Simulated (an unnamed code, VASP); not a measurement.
One calculation of Mg, two programs

The input INCAR:

```
PREC = Accurate ; ENCUT = 600
EDIFF = 1E-7 ; ISMEAR = -1
SIGMA = 0.1 ; LREAL = False
LASPH = True ; NELM = 60
ALGO = Normal ; ISIF = 3
LWAVE = False ; LCHARG = False
GGA = PE ; IBRION = 2
NSW = 60 ; EDIFFG = -0.005
```

File KPOINTS:

```
Automatic mesh
0
Gamma
  15 15 8
```

POSCAR

```
Mg
1.0
    3.1976727045      0.0000000000      0.0000000000
   -1.5988363523      2.7692657951      0.0000000000
    0.0000000000      0.0000000000      5.1802297813
Mg
2
Direct
    0.3333333333      0.6666666667      0.2500000000
    0.6666666667      0.3333333333      0.7500000000
```

Input for the unnamed code:

```yaml
crystal:
  lattice:
    - [3.1976727045, 0.0, 0.0]
    - [-1.5988363523, 2.7692657951, 0.0]
    - [0.0, 0.0, 5.1802297813]
  atoms:
    - { symbol: Mg, position: [0.3333333333, 0.6666666667, 0.25] }
    - { symbol: Mg, position: [0.6666666667, 0.3333333333, 0.75] }
kpoints:
  mp_grid: { grid: [15, 15, 8] }
scf:
  occupations: { method: fermi_dirac, width: 0.1 }
hamiltonian:
  xc: pbe
  pseudopotentials: { kind: paw }
output:
  forces: true
  stress: true
relax:
  f_tol: 0.005
  max_steps: 40
  cell: {}
```

Alike in both runs: task relaxation of cell and atoms; functional PBE; k mesh 15 × 15 × 8; occupations fermi-dirac, width 0.1 eV; no spin polarisation.

```csv
,VASP,unnamed code
version,VASP 6.6.1,unnamed code
potentials or method,"VASP PAW PBE potentials, release 64 (Mg)","PAW with the unnamed code's default frozen-core files, scalar-relativistic"
plane-wave cutoff (eV),600,420
valence electrons in the cell,4,20
```

```tsv
	VASP	unnamed code	unnamed code less VASP
relaxed volume (Å³/atom)	22.88	22.95	+0.071
relaxed length of the cell vector where the two differ most in proportion (Å)	3.206	3.209	+0.0039
```

VASP's potentials hold 4 valence electrons a cell and the unnamed code's 20, so a difference there can come from the potentials and not from the codes.

Cost of the runs:

- unnamed code: 13 s of wall time on 1 thread of an Arm Neoverse V1, started by `dft run input.yaml --threads 1 --pin off --max-ram 2048MiB --backend cpu --events-out ev --progress --plain --runs-dir out`.

Each run was timed once on a shared host, so it is rough. The unnamed code's time covers its whole relaxation, of 4 steps. The unnamed code was a development build.
